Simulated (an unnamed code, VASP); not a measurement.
**One calculation of Cl, two programs**

INCAR

```
PREC     = Accurate       # precision mode
ENCUT    = 500            # plane-wave cutoff, eV
EDIFF    = 1E-6           # SCF threshold, eV
ISMEAR   = 0              # smearing method
SIGMA    = 0.1            # smearing width, eV
LREAL    = False          # projectors in reciprocal space
LASPH    = True           # aspherical terms in the spheres
NELM     = 120            # most SCF steps
ALGO     = Normal         # electronic algorithm
ISIF     = 2              # what is computed and relaxed
LWAVE    = False          # write WAVECAR
LCHARG   = True           # write CHGCAR
GGA      = PS             # functional
LELF     = True           # ELF
LVHAR    = True         
NBANDS   = 14             # bands
GGA_COMPAT= False
```

Contents of KPOINTS:

```
regular mesh
0
Gamma
  6 6 6
```

The input POSCAR:

```
Cl
1.0
    2.0996876610      1.2122552363      3.8936190293
   -2.0996876610      1.2122552363      3.8936190293
    0.0000000000     -2.4245104726      3.8936190293
Cl
2
Direct
    0.2275400000      0.2275400000      0.2275400000
    0.7724600000      0.7724600000      0.7724600000
```

Input for the unnamed code:

```yaml
crystal:
  lattice:
    - [2.099687661, 1.2122552363, 3.8936190293]
    - [-2.099687661, 1.2122552363, 3.8936190293]
    - [0.0, -2.4245104726, 3.8936190293]
  atoms:
    - { symbol: Cl, position: [0.22754, 0.22754, 0.22754] }
    - { symbol: Cl, position: [0.77246, 0.77246, 0.77246] }
basis:
  ecutwfc: 420
kpoints:
  mp_grid: { grid: [6, 6, 6] }
hamiltonian:
  xc: pbesol
scf:
  occupations: { method: gaussian, width: 0.1 }
  lower_state_search: "off"
output:
  forces: true
  stress: true
  eigenvalues: true
```

Alike in both runs: task single point; functional PBEsol; k mesh 6 × 6 × 6; occupations gaussian, width 0.1 eV; no spin polarisation.

|  | VASP | unnamed code |
| --- | --- | --- |
| version | VASP 6.6.1 | unnamed code |
| potentials or method | VASP PAW PBE potentials, release 64 (Cl) | scalar-relativistic, plane waves, PAW |
| plane-wave cutoff (eV) | 500 | 420 |
| valence electrons in the cell | 14 | 14 |

|  | VASP | unnamed code | unnamed code less VASP |
| --- | --- | --- | --- |
| gap on the k mesh at the Fermi level (eV) | none | none | - |
| pressure (GPa) | -3.7 | -3.7 | +0.06 |
| traceless stress, the component that is largest in VASP (GPa) | -2.26 | -2.26 | +0.005 |
| rms of the force components (eV/Å) | 0.107 | 0.107 | -0.0006 |

VASP's potentials were made for PBE, not for PBEsol. Atom by atom the forces differ by 0.001 eV/Å (rms over components). A gap of «none» marks a metal or a gap that the smearing closes.
